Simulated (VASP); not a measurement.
# TiC in VASP: further runs, part 2 of 2

VASP 6.6.1. The steps go on from the part before.

## (4) Relaxation of the atoms, PBE (10.34 Å³/atom)

This run uses another cell than the first one, of 10.34 Å³/atom.

Contents of INCAR:

```
  PREC = Accurate
  ENCUT = 520
  EDIFF = 1E-6
  ISMEAR = -1
  SIGMA = 0.05
  LREAL = F
  LASPH = T
  NELM = 80
  ALGO = Normal
  ISIF = 2
  LWAVE = F
  LCHARG = F
  GGA = PE
  IBRION = 2
  NSW = 80
  EDIFFG = -0.02
```

Contents of KPOINTS:

```
Automatic mesh
0
Gamma
  18 18 18
```

Contents of POSCAR:

```
TiC
1.0
    0.0000000000      2.1783315435      2.1783315435
    2.1783315435      0.0000000000      2.1783315435
    2.1783315435      2.1783315435      0.0000000000
Ti C
1 1
Direct
    0.0000000000      0.0000000000      0.0000000000
    0.5000000000      0.5000000000      0.5000000000
```

Potentials or basis: VASP PAW PBE potentials, release 64 (Ti_sv, C).

Run with:

```bash
cat potpaw_PBE.64/Ti_sv/POTCAR potpaw_PBE.64/C/POTCAR > POTCAR
mpirun -np 1 vasp_std > vasp.out
```

OUTCAR:

```text
PREC = Accurate
   ENCUT = 520
   EDIFF = 1E-6
   ISMEAR = -1
   LREAL = F
   LASPH = T
   NELM = 80
   ISIF = 2
   GGA = PE
   IBRION = 2
   NSW = 80
   EDIFFG = -0.02

 ion  position               nearest neighbor table
   1  0.000  0.000  0.000-   2 2.18   2 2.18   2 2.18   2 2.18   2 2.18   2 2.18
   2  0.500  0.500  0.500-   1 2.18   1 2.18   1 2.18   1 2.18   1 2.18   1 2.18

  LATTYP: Found a face centered cubic cell.
 ALAT       =     4.3566630870

  Lattice vectors:

 A1 = (   0.0000000000,   2.1783315435,   2.1783315435)
 A2 = (   2.1783315435,   0.0000000000,   2.1783315435)
 A3 = (   2.1783315435,   2.1783315435,   0.0000000000)

Analysis of symmetry for initial positions (statically):
=====================================================================
 Subroutine PRICEL returns:
 Original cell was already a primitive cell.

 Routine SETGRP: Setting up the symmetry group for a
 face centered cubic supercell.

 Subroutine GETGRP returns: Found 48 space group operations
 (whereof 48 operations were pure point group operations)
 out of a pool of 48 trial point group operations.

The static configuration has the point symmetry O_h .

Analysis of symmetry for dynamics (positions and initial velocities):
=====================================================================
 Subroutine PRICEL returns:
 Original cell was already a primitive cell.

 Routine SETGRP: Setting up the symmetry group for a
 face centered cubic supercell.

 Subroutine GETGRP returns: Found 48 space group operations
 (whereof 48 operations were pure point group operations)
 out of a pool of 48 trial point group operations.

The dynamic configuration has the point symmetry O_h .

 Subroutine INISYM returns: Found 48 space group operations
 (whereof 48 operations are pure point group operations),
 and found     1 'primitive' translations

----------------------------------------------------------------------------------------

                                     Primitive cell

  volume of cell :      20.6729

[... 118 lines left out ...]
   LRPA    =     F    only Hartree local field effects (RPA)
 conjugate gradient relaxation of ions
 non-spin polarized calculation
  energy-cutoff  :      520.00
  volume of cell :       20.67
 maximum number of plane-waves:       568
   NGX = 11   NGY = 11   NGZ = 11

 number of electron      15.9999997 magnetization

 Free energy of the ion-electron system (eV)
  ---------------------------------------------------
  ext. energy  EPLUGINS =         0.00000000
  ---------------------------------------------------
  free energy    TOTEN  =       -18.70697245 eV

  energy without entropy =      -18.70442029  energy(sigma->0) =      -18.70569637

 E-fermi :   9.2155     XC(G=0): -12.6079

 val. band max:        9.2067282135   @ k =   0.2778   0.2222   0.0000
 cond. band min:       9.2260208345   @ k =   0.1667   0.1667   0.0000
 fundamental gap:      0.0192926210
 Fermi energy:         9.2155455655

 k-point     1 :       0.0000    0.0000    0.0000
  band No.  band energies     occupation
      1     -47.4325      2.00000
      2     -23.4651      2.00000
      3     -23.4651      2.00000
      4     -23.4651      2.00000
      5      -3.1057      2.00000
      6       9.8946      0.00000
      7       9.8946      0.00000
      8       9.8946      0.00000
      9      10.8647      0.00000
     10      10.8647      0.00000
     11      10.8647      0.00000
     12      10.8832      0.00000
[... 331 lines left out ...]
 k-point    24 :      -0.2222    0.0556    0.0000
  band No.  band energies     occupation
      1     -47.3996      2.00000
      2     -23.6889      2.00000
      3     -23.5027      2.00000
      4     -23.4806      2.00000
      5      -1.8668      2.00000
      6       6.6030      2.00000
      7       7.4873      2.00000
      8       7.7217      2.00000
      9      10.7017      0.00000
     10      11.0969      0.00000
     11      12.0525      0.00000
     12      14.2552      0.00000

 [... further k-points ...]

------------------------ aborting loop because EDIFF is reached ----------------------------------------

  FORCE on cell =-STRESS in cart. coord.  units (eV):
  Direction    XX          YY          ZZ          XY          YZ          ZX
  --------------------------------------------------------------------------------------
  -------------------------------------------------------------------------------------
  Total       -0.4821364     -0.4821364     -0.4821364     -0.0000000     -0.0000000      0.0000000
  in kB      -37.3661654    -37.3661654    -37.3661654     -0.0000000     -0.0000000      0.0000000
  external PRESSURE =     -37.3661654 kB  Pullay stress =       0.0000000 kB

 VOLUME and BASIS-vectors are now :
 -----------------------------------------------------------------------------
  energy-cutoff  :      520.00
  volume of cell :       20.67
      direct lattice vectors                 reciprocal lattice vectors
     0.000000000  2.178331544  2.178331544    -0.229533471  0.229533471  0.229533471
     2.178331544  0.000000000  2.178331544     0.229533471 -0.229533471  0.229533471
     2.178331544  2.178331544  0.000000000     0.229533471  0.229533471 -0.229533471

 POSITION                                       TOTAL-FORCE (eV/Angst)
 -----------------------------------------------------------------------------------
      0.00000      0.00000      0.00000        -0.000000     -0.000000     -0.000000
      2.17833      2.17833      2.17833         0.000000      0.000000      0.000000
 -----------------------------------------------------------------------------------
    total drift:                                0.000000     -0.000000     -0.000000

  FREE ENERGIE OF THE ION-ELECTRON SYSTEM (eV)
  ---------------------------------------------------
  free  energy   TOTEN  =       -18.7069724497 eV

  energy  without entropy=      -18.7044202948  energy(sigma->0) =      -18.70569637

 reached required accuracy - stopping structural energy minimisation
```

OSZICAR:

```text
N       E                     dE             d eps       ncg     rms          rms(c)
DAV:   1     0.118611524339E+03    0.11861E+03   -0.84410E+03  4688   0.159E+03
DAV:   2    -0.140545976751E+02   -0.13267E+03   -0.12611E+03  4872   0.380E+02
DAV:   3    -0.238775070017E+02   -0.98229E+01   -0.93952E+01  6168   0.980E+01
DAV:   4    -0.243480587467E+02   -0.47055E+00   -0.46975E+00  6092   0.204E+01
DAV:   5    -0.243652045548E+02   -0.17146E-01   -0.17144E-01  6312   0.350E+00    0.179E+01
DAV:   6    -0.194221285479E+02    0.49431E+01   -0.32823E+01  5576   0.702E+01    0.732E+00
DAV:   7    -0.187536085805E+02    0.66852E+00   -0.50880E+00  5804   0.287E+01    0.474E+00
DAV:   8    -0.187200051512E+02    0.33603E-01   -0.12509E-01  5016   0.450E+00    0.327E+00
DAV:   9    -0.187130503202E+02    0.69548E-02   -0.21505E-01  5292   0.600E+00    0.868E-01
DAV:  10    -0.187095678838E+02    0.34824E-02   -0.17913E-02  6708   0.183E+00    0.690E-01
DAV:  11    -0.187069942045E+02    0.25737E-02   -0.93200E-03  5060   0.151E+00    0.153E-01
DAV:  12    -0.187069888061E+02    0.53984E-05   -0.47597E-04  5580   0.253E-01    0.448E-02
DAV:  13    -0.187069753558E+02    0.13450E-04   -0.29733E-05  5464   0.511E-02    0.186E-02
DAV:  14    -0.187069723733E+02    0.29825E-05   -0.78774E-06  6076   0.399E-02    0.369E-03
DAV:  15    -0.187069724497E+02   -0.76418E-07   -0.21439E-07  2540   0.709E-03
   1 F= -.18706972E+02 E0= -.18705696E+02  d E =-.187070E+02
```

Wall time 15 s (1 thread of Intel Xeon 6975P-C (Granite Rapids), shared host); peak memory 0.18 GiB.

Results:

```
Free energy             : -18.7070 eV
Pressure after relaxing : -3.7 GPa
Band gap on the k mesh  : zero (bands 8 and 9 overlap by 1.09 eV)
```

Final structure:
```
Ti C
1.0
     0.00000    2.17833    2.17833
     2.17833    0.00000    2.17833
     2.17833    2.17833    0.00000
Ti C
1 1
Cartesian
  0.0000 0.0000 0.0000
  2.1783 2.1783 2.1783
```

Levels at points of the mesh, in eV from the Fermi level:
```
           k point  band 4  band 5  band 6  band 7  band 8  band 9  band 10  band 11  band 12
(0.00, 0.00, 0.00)  -32.68  -12.32    0.68    0.68    0.68    1.65     1.65     1.65     1.67
(0.50, 0.00, 0.00)  -32.73   -8.93   -5.76   -2.84   -2.84    2.84     2.84     3.99     7.98
(0.50, 0.50, 0.00)  -32.84  -10.05   -3.42   -1.57   -0.06   -0.06     2.63     3.42     3.42
```

Caveat: the relaxation stopped at its first step, so nothing moved.

## (5) The runs side by side

```tsv
cell	gap on the mesh (eV)	pressure (GPa)
atoms relaxed from a = 3.107, b = 3.107, c = 3.060 Å, angles 60.5, 60.5, 59.0°, 2 atoms	none	-5.6
atoms relaxed from a = 3.060 Å, angles 60.0°, 2 atoms	none	1.1
atoms relaxed from a = 3.081 Å, angles 60.0°, 2 atoms	none	-3.7
```

Alike in all rows: task relaxation of the atoms; level PBE; potentials or basis VASP PAW PBE potentials, release 64 (Ti_sv, C); no spin polarisation; k mesh 18 × 18 × 18; cutoff (eV) 520; smearing fermi-dirac 0.05 eV.

Caveats: the relaxation stopped at its first step, so nothing moved (at least some runs).

Total energies depend on the potentials used, so only differences within one code and one set of settings carry meaning.

The gap in the log of VASP goes by the Fermi energy; the results here count the filled bands.